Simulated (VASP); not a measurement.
# CmP (P-6m2) in VASP: notebook

Runs on CmP. Level: PBE. Tasks: single point.

Everything below comes from runs of VASP 6.6.1. Logs are shortened: lines on timing, memory, paths and dates and some standing lists are left out, and cuts for length are marked.

## (1) The cell of the first run

Symmetry: P-6m2, No. 187, hexagonal system. The conventional cell has a = 3.965 Å, b = 3.965 Å, c = 3.614 Å, α = 90.00°, β = 90.00°, γ = 120.00°. Within 3.8 Å of Cm (site symmetry -6m2) lie 6 P at 2.92 Å and 2 Cm at 3.61 Å. Within 3.8 Å of P (site symmetry -6m2) lie 6 Cm at 2.92 Å and 2 P at 3.61 Å.

## (2) Single point, PBE, collinear spin

INCAR

```
SYSTEM = CmP
ALGO = Fast
EDIFF = 1E-6
ENCUT = 520
GGA = PE
ISIF = 2
ISMEAR = 0
ISPIN = 2
LASPH = .True.
LCHARG = .False.
LMAXMIX = 6
LORBIT = 11
LREAL = .False.
LWAVE = .False.
MAGMOM = 7.35 0
NBANDS = 22
NELM = 150
PREC = Accurate
SIGMA = 0.05
```

KPOINTS

```
k-points
0
Gamma
  10 10 10
  0 0 0
```

POSCAR

```
CmP
1.0
    3.9649468307      0.0000000000      0.0000000000
   -1.9824734154      3.4337446801      0.0000000000
    0.0000000000      0.0000000000      3.6141614642
Cm P
1 1
Direct
    0.0000000000      0.0000000000      0.0000000000
    0.6666666667      0.3333333333      0.5000000000
```

Potentials or basis: VASP PAW PBE potentials, release 64 (Cm, P).

On the command line:

```
$ cat potpaw_PBE.64/Cm/POTCAR potpaw_PBE.64/P/POTCAR > POTCAR
$ mpirun -np 1 vasp_std > vasp.out
```

OUTCAR:

```text
SYSTEM = CmP
   EDIFF = 1E-6
   ENCUT = 520
   GGA = PE
   ISIF = 2
   ISMEAR = 0
   ISPIN = 2
   LASPH = .True.
   LORBIT = 11
   LREAL = .False.
   NELM = 150
   PREC = Accurate

 ion  position               nearest neighbor table
   1  0.000  0.000  0.000-   2 2.92   2 2.92   2 2.92   2 2.92   2 2.92   2 2.92
   2  0.667  0.333  0.500-   1 2.92   1 2.92   1 2.92   1 2.92   1 2.92   1 2.92

  LATTYP: Found a hexagonal cell.
 ALAT       =     3.9649468307
 C/A-ratio  =     0.9115283555

  Lattice vectors:

 A1 = (   3.9649468307,   0.0000000000,   0.0000000000)
 A2 = (  -1.9824734154,   3.4337446801,   0.0000000000)
 A3 = (   0.0000000000,   0.0000000000,   3.6141614642)

Analysis of symmetry for initial positions (statically):
=====================================================================
 Subroutine PRICEL returns:
 Original cell was already a primitive cell.

 Routine SETGRP: Setting up the symmetry group for a
 hexagonal supercell.

 Subroutine GETGRP returns: Found 12 space group operations
 (whereof 12 operations were pure point group operations)
 out of a pool of 24 trial point group operations.

The static configuration has the point symmetry D_3h.

Analysis of symmetry for dynamics (positions and initial velocities):
=====================================================================
 Subroutine PRICEL returns:
 Original cell was already a primitive cell.

 Routine SETGRP: Setting up the symmetry group for a
 hexagonal supercell.

 Subroutine GETGRP returns: Found 12 space group operations
 (whereof 12 operations were pure point group operations)
 out of a pool of 24 trial point group operations.

The dynamic configuration has the point symmetry D_3h.

Analysis of structural, dynamic, and magnetic symmetry:
=====================================================================
 Subroutine PRICEL returns:
 Original cell was already a primitive cell.

 Routine SETGRP: Setting up the symmetry group for a
 hexagonal supercell.

 Subroutine GETGRP returns: Found 12 space group operations
 (whereof 12 operations were pure point group operations)
 out of a pool of 24 trial point group operations.

The overall configuration has the point symmetry D_3h.

 Subroutine INISYM returns: Found 12 space group operations
 (whereof 12 operations are pure point group operations),
 and found     1 'primitive' translations

----------------------------------------------------------------------------------------

                                     Primitive cell

  volume of cell :      49.2054

  direct lattice vectors                    reciprocal lattice vectors
     3.964946831  0.000000000  0.000000000     0.252210192  0.145613622  0.000000000
    -1.982473415  3.433744680  0.000000000     0.000000000  0.291227244  0.000000000
     0.000000000  0.000000000  3.614161464     0.000000000  0.000000000  0.276689354

  length of vectors
     3.964946831  3.964946831  3.614161464     0.291227244  0.291227244  0.276689354

  position of ions in fractional coordinates (direct lattice)
     0.000000000  0.000000000  0.000000000
     0.666666667  0.333333333  0.500000000

  ion indices of the primitive-cell ions
   primitive index   ion index
                 1           1
                 2           2

----------------------------------------------------------------------------------------

 KPOINTS: k-points

Automatic generation of k-mesh.
 Grid dimensions read from file:
 generate k-points for:   10   10   10

 Generating k-lattice:

  Cartesian coordinates                     Fractional coordinates (reciprocal lattice)
     0.025221019  0.014561362  0.000000000     0.100000000 -0.000000000  0.000000000
     0.000000000  0.029122724  0.000000000     0.000000000  0.100000000  0.000000000
     0.000000000  0.000000000  0.027668935     0.000000000  0.000000000  0.100000000

  Length of vectors
     0.029122724  0.029122724  0.027668935

  Shift w.r.t. Gamma in fractional coordinates (k-lattice)
     0.000000000  0.000000000  0.000000000

 Subroutine IBZKPT returns following result:
 ===========================================

 Found     84 irreducible k-points:

 Following reciprocal coordinates:
            Coordinates               Weight
  0.000000  0.000000  0.000000      1.000000
  0.100000 -0.000000  0.000000      6.000000
  0.200000 -0.000000  0.000000      6.000000
  0.300000  0.000000  0.000000      6.000000
  0.400000  0.000000  0.000000      6.000000
  0.500000 -0.000000  0.000000      3.000000
[... 16 lines left out ...]
  0.300000  0.100000  0.100000     24.000000
  0.400000  0.100000  0.100000     24.000000
 [... further k-points ...]
   k-points           NKPTS =     84   k-points in BZ     NKDIM =     84   number of bands    NBANDS=     22
   number of dos      NEDOS =    301   number of ions     NIONS =      2
   total plane-waves  NPLWV =  25200
   dimension x,y,z NGX =    30 NGY =   30 NGZ =   28
   dimension x,y,z NGXF=    60 NGYF=   60 NGZF=   56
   ions per type =               1   1
   NGX,Y,Z   is equivalent  to a cutoff of  12.58, 12.58, 12.88 a.u.
   NGXF,Y,Z  is equivalent  to a cutoff of  25.16, 25.16, 25.76 a.u.
 SYSTEM =  CmP
   PREC   = accura    normal or accurate (medium, high low for compatibility)
   ISTART =      0    job   : 0-new  1-cont  2-samecut
   ICHARG =      2    charge: 1-file 2-atom 10-const
   ISPIN  =      2    spin polarized calculation?
   LNONCOLLINEAR =      F non collinear calculations
   LSORBIT =      F    spin-orbit coupling
   LASPH  =      T    aspherical Exc in radial PAW
   ENCUT  =  520.0 eV  38.22 Ry    6.18 a.u.   7.37  7.37  6.72*2*pi/ulx,y,z
   NELM   =    150;   NELMIN=  2; NELMDL= -5     # of ELM steps
   EDIFF  = 0.1E-05   stopping-criterion for ELM
   LREAL  =      F    real-space projection
   EDIFFG = 0.1E-04   stopping-criterion for IOM
   NSW    =      0    number of steps for IOM
   IBRION =     -1    ionic relax: 0-MD 1-quasi-New 2-CG
   NFREE  =      0    steps in history (QN), initial steepest desc. (CG)
   ISIF   =      2    stress and relaxation
   ISYM   =      2    0-nonsym 1-usesym 2-fastsym
   POTIM  = 0.5000    time-step for ionic-motion
   TEBEG  =    0.0;   TEEND  =   0.0 temperature during run
   PSTRESS=    0.0 pullay stress
   NELECT =      23.0000    total number of electrons
   NUPDOWN=      -1.0000    fix difference up-down
   EMIN   =  10.00;   EMAX   =-10.00  energy-range for DOS
   EFERMI =   0.00;   METHOD = LEGACY
   ISMEAR =     0;   SIGMA  =   0.05  broadening in eV -4-tet -1-fermi 0-gaus
   EFERMI_NEDOS =   21; number of points for ismear=-14 and -15
   IALGO  =     68    algorithm
   IMIX   =      4    mixing-type and parameters
     AMIX     =   0.40;   BMIX     =  1.00
     AMIX_MAG =   1.60;   BMIX_MAG =  1.00
  volume/ion in A,a.u.               =      24.60       166.03
  Fermi-wavevector in a.u.,A,eV,Ry     =   1.270515  2.400925 21.962639  1.614208
  Thomas-Fermi vector in A             =   2.403498
   LORBIT       =     11    0 simple, 1 ext, 2 COOP (PROOUT), +10 PAW based schemes
   GGA     = PE    functional components
   LHFCALC =     F    Hartree Fock is set to
   AEXX    =    0.0000 exact exchange contribution
   IVDW    =     0    specifies the selected vdW correction
   LEPSILON=     F    determine dielectric tensor
   LRPA    =     F    only Hartree local field effects (RPA)
 spin polarized calculation
 RMM-DIIS sequential band-by-band and
 Gauss-broadening in eV      SIGMA  =   0.05
  energy-cutoff  :      520.00
  volume of cell :       49.21
 maximum number of plane-waves:      1351
 NGX is ok and might be reduce to    30
   NGX = 15   NGY = 15   NGZ = 13

 number of electron      23.0000002 magnetization       6.9995731

 Free energy of the ion-electron system (eV)
  ---------------------------------------------------
  ext. energy  EPLUGINS =         0.00000000
  ---------------------------------------------------
  free energy    TOTEN  =       -25.37677847 eV

  energy without entropy =      -25.37654796  energy(sigma->0) =      -25.37666322

 E-fermi :   7.8746     XC(G=0): -10.4838

 val. band max:        7.8138135152   @ k =   0.5000  -0.0000   0.1000
 cond. band min:       7.8759143431   @ k =   0.2000   0.1000   0.0000
 fundamental gap:      0.0621008279
 Fermi energy:         7.8745739105

 spin component 1

 k-point     1 :       0.0000    0.0000    0.0000
  band No.  band energies     occupation
      1     -43.7864      1.00000
      2     -13.5284      1.00000
      3     -13.5284      1.00000
      4     -13.3239      1.00000
      5      -2.6861      1.00000
      6       5.2024      1.00000
[... 14 lines left out ...]
     21      13.0733      0.00000
     22      16.1257      0.00000
[... 552 lines left out ...]
  band No.  band energies     occupation
      1     -43.7769      1.00000
      2     -13.8896      1.00000
      3     -13.6300      1.00000
      4     -13.3324      1.00000
      5      -1.1496      1.00000
      6       3.8322      1.00000
[... 14 lines left out ...]
     21      15.3522      0.00000
     22      16.3091      0.00000

 [... further k-points ...]

 spin component 2

 k-point     1 :       0.0000    0.0000    0.0000
  band No.  band energies     occupation
      1     -40.0818      1.00000
      2     -10.8169      1.00000
      3     -10.8169      1.00000
      4     -10.5807      1.00000
      5      -2.5979      1.00000
      6       6.7477      1.00000
[... 14 lines left out ...]
     21      14.0893      0.00000
     22      16.8222      0.00000
[... 552 lines left out ...]
  band No.  band energies     occupation
      1     -40.0692      1.00000
      2     -11.3149      1.00000
      3     -10.9503      1.00000
      4     -10.5822      1.00000
      5      -1.0545      1.00000
      6       4.3208      1.00000
[... 14 lines left out ...]
     21      16.2056      0.00000
     22      17.2904      0.00000

 [... further k-points ...]

------------------------ aborting loop because EDIFF is reached ----------------------------------------

  FORCE on cell =-STRESS in cart. coord.  units (eV):
  Direction    XX          YY          ZZ          XY          YZ          ZX
  --------------------------------------------------------------------------------------
  -------------------------------------------------------------------------------------
  Total       -0.2626468     -0.2626468     -0.2775896      0.0000000      0.0000000     -0.0000000
  in kB       -8.5520397     -8.5520397     -9.0385940      0.0000000      0.0000000     -0.0000000
  external PRESSURE =      -8.7142245 kB  Pullay stress =       0.0000000 kB

 VOLUME and BASIS-vectors are now :
 -----------------------------------------------------------------------------
  energy-cutoff  :      520.00
  volume of cell :       49.21
      direct lattice vectors                 reciprocal lattice vectors
     3.964946831  0.000000000  0.000000000     0.252210192  0.145613622  0.000000000
    -1.982473415  3.433744680  0.000000000     0.000000000  0.291227244  0.000000000
     0.000000000  0.000000000  3.614161464     0.000000000  0.000000000  0.276689354

 POSITION                                       TOTAL-FORCE (eV/Angst)
 -----------------------------------------------------------------------------------
      0.00000      0.00000      0.00000         0.000000     -0.000000      0.000000
      1.98247      1.14458      1.80708        -0.000000      0.000000      0.000000
 -----------------------------------------------------------------------------------
    total drift:                               -0.000000      0.000000      0.000000

  FREE ENERGIE OF THE ION-ELECTRON SYSTEM (eV)
  ---------------------------------------------------
  free  energy   TOTEN  =       -25.3767784748 eV

  energy  without entropy=      -25.3765479599  energy(sigma->0) =      -25.37666322

 total charge

# of ion       s       p       d       f       tot
--------------------------------------------------
    1        2.167   6.256   0.743   7.000  16.166
    2        1.030   1.513   0.000   0.000   2.543
--------------------------------------------------
tot          3.197   7.769   0.743   7.000  18.710

 magnetization (x)

# of ion       s       p       d       f       tot
--------------------------------------------------
    1        0.027  -0.092   0.187   6.631   6.753
    2       -0.010  -0.077   0.000   0.000  -0.087
--------------------------------------------------
tot          0.017  -0.169   0.187   6.631   6.665
```

Wall time 6.3 min (1 thread of Intel Xeon Platinum 8259CL at 2.50GHz (Skylake/Cascade Lake), shared host); peak memory 0.31 GiB.

Results:

| Property | Result |
| --- | --- |
| Free energy | -25.3768 eV |
| Pressure | -0.9 GPa |
| Band gap on the k mesh | zero (filled and empty bands overlap) |
| Net moment | 7.00 μB per cell |
| Site moments | Cm +6.75; P -0.09 μB |
| Valence electrons inside the program's atomic spheres | Cm 16.17; P 2.54 |

Caveat: the magnetic or orbital state may not be the lowest; spin-orbit coupling is left out, which moves the levels of the heavy elements.

## (3) Single point, PBE, collinear spin

This run uses another cell than the first one, of 26.87 Å³/atom.

INCAR

```
SYSTEM = CmP
  PREC = Accurate
  ENCUT = 520
  EDIFF = 1E-7
  ISMEAR = 0
  SIGMA = 0.05
  LREAL = .False.
  LASPH = .True.
  NELM = 150
  ALGO = Normal
  ISIF = 2
  LWAVE = .False.
  LCHARG = .False.
  ISPIN = 2
  MAGMOM = 7 0
  LORBIT = 11
  LMAXMIX = 6
  GGA = PE
  NBANDS = 22
```

KPOINTS

```
Automatic mesh
0
Gamma
  6 6 6
  0 0 0
```

POSCAR

```
CmP
1.0
    3.9914864759      0.0000000000      0.0000000000
   -1.9957432380      3.4567286869      0.0000000000
    0.0000000000      0.0000000000      3.8954930457
Cm P
1 1
Direct
    0.0000000000      0.0000000000      0.0000000000
    0.6666666667      0.3333333333      0.5000000000
```

Potentials or basis: VASP PAW PBE potentials, release 64 (Cm, P).

On the command line:

```
$ cat potpaw_PBE.64/Cm/POTCAR potpaw_PBE.64/P/POTCAR > POTCAR
$ mpirun -np 1 vasp_std > vasp.out
```

It took 72 s on 1 thread of AMD EPYC 9R45 (Zen 5), shared host; peak memory 0.21 GiB.

It converged, with:

```yaml
Free_energy: -25.1824 eV
Pressure: -6.8 GPa
Band_gap_on_the_k_mesh: zero (filled and empty bands touch)
Net_moment: 7.00 μB per cell
Site_moments: Cm +6.75; P -0.08 μB
Valence_electrons_inside_the_program's_atomic_spheres: Cm 16.05; P 2.50
```

Stress tensor (GPa, compression positive):
```
 -3.52   0.00   0.00
  0.00  -3.52   0.00
  0.00   0.00 -13.40
```

Levels at points of the mesh, in eV from the Fermi level:
Spin up:
| k point | band 12 | band 13 | band 14 | band 15 | band 16 | band 17 | band 18 | band 19 |
| --- | --- | --- | --- | --- | --- | --- | --- | --- |
| (0.00, 0.00, 0.00) | -2.51 | -0.82 | -0.82 | -0.74 | 0.48 | 2.37 | 4.17 | 4.17 |
| (0.50, 0.00, 0.00) | -2.51 | -2.44 | -0.98 | -0.25 | 0.24 | 3.37 | 4.74 | 4.81 |
| (0.00, 0.00, 0.50) | -2.45 | -2.45 | -0.03 | -0.03 | 1.53 | 1.53 | 3.89 | 3.89 |
| (0.50, 0.00, 0.50) | -2.52 | -2.46 | -1.86 | -1.48 | 0.94 | 4.40 | 4.92 | 5.00 |
Spin down:
```
           k point  band 6  band 7  band 8  band 9  band 10  band 11
(0.00, 0.00, 0.00)   -0.69   -0.69   -0.40    0.29     0.69     1.21
(0.50, 0.00, 0.00)   -3.50   -1.21   -0.55    0.64     1.08     1.13
(0.00, 0.00, 0.50)   -4.41   -0.62   -0.62    0.88     1.13     1.43
(0.50, 0.00, 0.50)   -2.64   -2.05   -1.36    1.08     1.16     1.20
```

Caveat: the magnetic or orbital state may not be the lowest; the stress differs along the axes, from -13 to -4 GPa; spin-orbit coupling is left out, which moves the levels of the heavy elements.

## (4) Single point, PBE, collinear spin

This run uses another cell than the first one, of 24.50 Å³/atom.

INCAR

```
ALGO = Normal
EDIFF = 1E-7
ENCUT = 520
GGA = PE
ISIF = 2
ISMEAR = 0
ISPIN = 2
LASPH = T
LCHARG = F
LMAXMIX = 6
LORBIT = 11
LREAL = F
LWAVE = F
MAGMOM = 7.35 0
NBANDS = 22
NELM = 150
PREC = Accurate
SIGMA = 0.05
```

KPOINTS

```
k-points
0
Gamma
  10 10 10
```

POSCAR

```
CmP
1.0
    3.9596531705      0.0000000000      0.0000000000
   -1.9798265852      3.4291602358      0.0000000000
    0.0000000000      0.0000000000      3.6093361428
Cm P
1 1
Direct
    0.0000000000      0.0000000000      0.0000000000
    0.6666666667      0.3333333333      0.5000000000
```

Potentials or basis: VASP PAW PBE potentials, release 64 (Cm, P).

On the command line:

```
$ cat potpaw_PBE.64/Cm/POTCAR potpaw_PBE.64/P/POTCAR > POTCAR
$ mpirun -np 1 vasp_std > vasp.out
```

OUTCAR:

```text
EDIFF = 1E-7
   ENCUT = 520
   GGA = PE
   ISIF = 2
   ISMEAR = 0
   ISPIN = 2
   LASPH = T
   LORBIT = 11
   LREAL = F
   NELM = 150
   PREC = Accurate

 ion  position               nearest neighbor table
   1  0.000  0.000  0.000-   2 2.91   2 2.91   2 2.91   2 2.91   2 2.91   2 2.91
   2  0.667  0.333  0.500-   1 2.91   1 2.91   1 2.91   1 2.91   1 2.91   1 2.91

  LATTYP: Found a hexagonal cell.
 ALAT       =     3.9596531705
 C/A-ratio  =     0.9115283555

  Lattice vectors:

[... 1417 lines left out ...]

 VOLUME and BASIS-vectors are now :
 -----------------------------------------------------------------------------
  energy-cutoff  :      520.00
  volume of cell :       49.01
      direct lattice vectors                 reciprocal lattice vectors
     3.959653171  0.000000000  0.000000000     0.252547371  0.145808293  0.000000000
    -1.979826585  3.429160236  0.000000000     0.000000000  0.291616586  0.000000000
     0.000000000  0.000000000  3.609336143     0.000000000  0.000000000  0.277059260

 POSITION                                       TOTAL-FORCE (eV/Angst)
 -----------------------------------------------------------------------------------
      0.00000      0.00000      0.00000        -0.000000      0.000000      0.000000
      1.97983      1.14305      1.80467         0.000000      0.000000      0.000000
 -----------------------------------------------------------------------------------
    total drift:                               -0.000000      0.000000      0.000000

  FREE ENERGIE OF THE ION-ELECTRON SYSTEM (eV)
  ---------------------------------------------------
  free  energy   TOTEN  =       -25.3775842672 eV

  energy  without entropy=      -25.3773541307  energy(sigma->0) =      -25.37746920

 total charge

# of ion       s       p       d       f       tot
--------------------------------------------------
    1        2.167   6.257   0.748   6.999  16.171
    2        1.030   1.515   0.000   0.000   2.545
--------------------------------------------------
tot          3.198   7.772   0.748   6.999  18.717

 magnetization (x)

# of ion       s       p       d       f       tot
--------------------------------------------------
    1        0.027  -0.091   0.188   6.629   6.752
    2       -0.010  -0.077   0.000   0.000  -0.088
--------------------------------------------------
tot          0.017  -0.169   0.188   6.629   6.665
```

It took 5.4 min on 1 thread of Intel Xeon Platinum 8488C (Sapphire Rapids), shared host; peak memory 0.31 GiB.

Results:

```yaml
Free_energy: -25.3776 eV
Pressure: -0.6 GPa
Band_gap_on_the_k_mesh: zero (filled and empty bands overlap)
Net_moment: 7.00 μB per cell
Site_moments: Cm +6.75; P -0.09 μB
Valence_electrons_inside_the_program's_atomic_spheres: Cm 16.17; P 2.54
```

Caveat: the magnetic or orbital state may not be the lowest; spin-orbit coupling is left out, which moves the levels of the heavy elements.

## (5) Summary

| cell | k mesh | gap on the mesh (eV) | pressure (GPa) | moment (μB) |
| --- | --- | --- | --- | --- |
| a = 3.965, b = 3.965, c = 3.614 Å, angles 90.0, 90.0, 120.0°, 2 atoms | 10 × 10 × 10 | none | -0.9 | 7.00 |
| a = 3.991, b = 3.991, c = 3.895 Å, angles 90.0, 90.0, 120.0°, 2 atoms | 6 × 6 × 6 | none | -6.8 | 7.00 |
| a = 3.960, b = 3.960, c = 3.609 Å, angles 90.0, 90.0, 120.0°, 2 atoms | 10 × 10 × 10 | none | -0.6 | 7.00 |

Alike in all rows: task single point; level PBE; potentials or basis VASP PAW PBE potentials, release 64 (Cm, P); spin collinear; cutoff (eV) 520; smearing gaussian 0.05 eV.

Caveats: the magnetic or orbital state may not be the lowest; spin-orbit coupling is left out, which moves the levels of the heavy elements; the stress differs along the axes, from -13 to -4 GPa (at least some runs).

Absolute energies hang on the potentials; compare differences alone.

The gap in the log of VASP goes by the Fermi energy; the results here count the filled bands.